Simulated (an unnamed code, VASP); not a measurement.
Two plane-wave programs on CsLiCr2Te2S3

Contents of INCAR:

```
PREC = Accurate
ENCUT = 520
EDIFF = 1E-7
ISMEAR = -1
SIGMA = 0.05
LREAL = False
LASPH = True
NELM = 150
ALGO = Normal
ISIF = 2
LWAVE = False
LCHARG = False
ISPIN = 2
MAGMOM = 0 0 3 3 0 0 0 0 0
LORBIT = 11
LMAXMIX = 4
GGA = RE
NBANDS = 47
```

Contents of KPOINTS:

```
regular mesh
0
Gamma
  5 5 5
```

Contents of POSCAR:

```
CsLiCr2Te2S3
1.0
    3.3192900000      1.9163900000      6.8798200000
   -3.3192900000      1.9163900000      6.8798200000
    0.0000000000     -3.8327900000      6.8798200000
Cs Li Cr Te S
1 1 2 2 3
Direct
    0.0000000000      0.0000000000      0.0000000000
    0.5000000000      0.5000000000      0.5000000000
    0.7984800000      0.7984800000      0.7984800000
    0.2015200000      0.2015200000      0.2015200000
    0.6799000000      0.6799000000      0.6799000000
    0.3201000000      0.3201000000      0.3201000000
    0.1362600000      0.8637400000      0.5000000000
    0.5000000000      0.1362600000      0.8637400000
    0.8637400000      0.5000000000      0.1362600000
```

The input input.yaml:

```yaml
crystal:
  lattice:
    - [3.31929, 1.91639, 6.87982]
    - [-3.31929, 1.91639, 6.87982]
    - [0.0, -3.83279, 6.87982]
  atoms:
    - { symbol: Cs, position: [0.0, 0.0, 0.0] }
    - { symbol: Li, position: [0.5, 0.5, 0.5] }
    - { symbol: Cr, position: [0.79848, 0.79848, 0.79848], spin: 3.0 }
    - { symbol: Cr, position: [0.20152, 0.20152, 0.20152], spin: 3.0 }
    - { symbol: Te, position: [0.6799, 0.6799, 0.6799] }
    - { symbol: Te, position: [0.3201, 0.3201, 0.3201] }
    - { symbol: S, position: [0.13626, 0.86374, 0.5] }
    - { symbol: S, position: [0.5, 0.13626, 0.86374] }
    - { symbol: S, position: [0.86374, 0.5, 0.13626] }
hamiltonian:
  xc: revpbe
  pseudopotentials: { kind: paw }
magnetization:
  spin_polarized: true
kpoints:
  mp_grid: { grid: [5, 5, 5] }
  band_path:
    path:
      - [[0.0, 0.0, 0.0], [0.5, 0.0, 0.0], [0.5, 0.2183944418, -0.2183944418]]
      - [[0.7816055582, 0.5, 0.2183944418], [0.5, 0.5, 0.5], [0.0, 0.0, 0.0], [0.3591972209, 0.0, -0.3591972209]]
      - [[0.6408027791, 0.3591972209, 0.0], [0.5, 0.5, 0.0], [0.6408027791, 0.6408027791, 0.2183944418], [0.5, 0.5, 0.5]]
      - [[0.5, 0.0, 0.0], [0.7816055582, 0.3591972209, 0.3591972209]]
    npoints: 10
scf:
  occupations: { method: fermi_dirac, width: 0.05 }
  n_extra_bands: 22
output:
  forces: true
  stress: true
  eigenvalues: true
  fatbands: false
```

Alike in both runs: functional revPBE; k mesh 5 × 5 × 5; occupations fermi-dirac, width 0.05 eV; collinear spin.

|  | VASP | unnamed code |
| --- | --- | --- |
| version | VASP 6.6.1 | unnamed code |
| potentials or method | VASP PAW PBE potentials, release 64 (Cs_sv, Li_sv, Cr_pv, Te, S) | unnamed-code PAW |
| plane-wave cutoff (eV) | 520 | 420 |
| valence electrons in the cell | 66 | 90 |
| task | single point | band structure |

VASP gave:

```
gap on the k mesh at the Fermi level (eV)                     : none
rms of the force components (eV/Å)                            : 0.033
net moment per atom (μB)                                      : 0.44
size of the moment on the site where the two differ most (μB) : 2.37
```

Problem. Which values does the unnamed code return?

Solution. gap on the k mesh at the Fermi level (eV): none; rms of the force components (eV/Å): 0.035; net moment per atom (μB): 0.44; size of the moment on the site where the two differ most (μB): 2.11.

VASP's potentials were made for PBE, not for revPBE. Site moments also hang on the region over which each program counts them. Atom by atom the forces differ by 0.003 eV/Å (rms over components). A gap of «none» marks a metal or a gap that the smearing closes. With one functional, cell and mesh, what is left measures potentials, basis and numerics. VASP's potentials hold 66 valence electrons a cell and the unnamed code's 90, so a difference there can come from the potentials and not from the codes.

Neither program's run includes spin-orbit coupling. Noted on VASP's run: the cutoff is under 1.25 times that of the potentials, so the pressure is a little rough.

How long it took:

|  | VASP | unnamed code |
| --- | --- | --- |
| wall time | not given | 43 s |
| run on | 1 core | 8 threads |
| processor | virtual AMD Turin | Arm Neoverse V2 |
| launch command | `mpirun -np 1 vasp_std > vasp.out` | `dft run input.yaml --threads 8 --pin off --max-ram 20480MiB --backend cpu --events-out ev --progress --plain --runs-dir out` |

Each time is that of a single run on a shared host, so it is rough. A time includes anything else that the run computed. The unnamed code was a development build. These times show the scale of the cost.
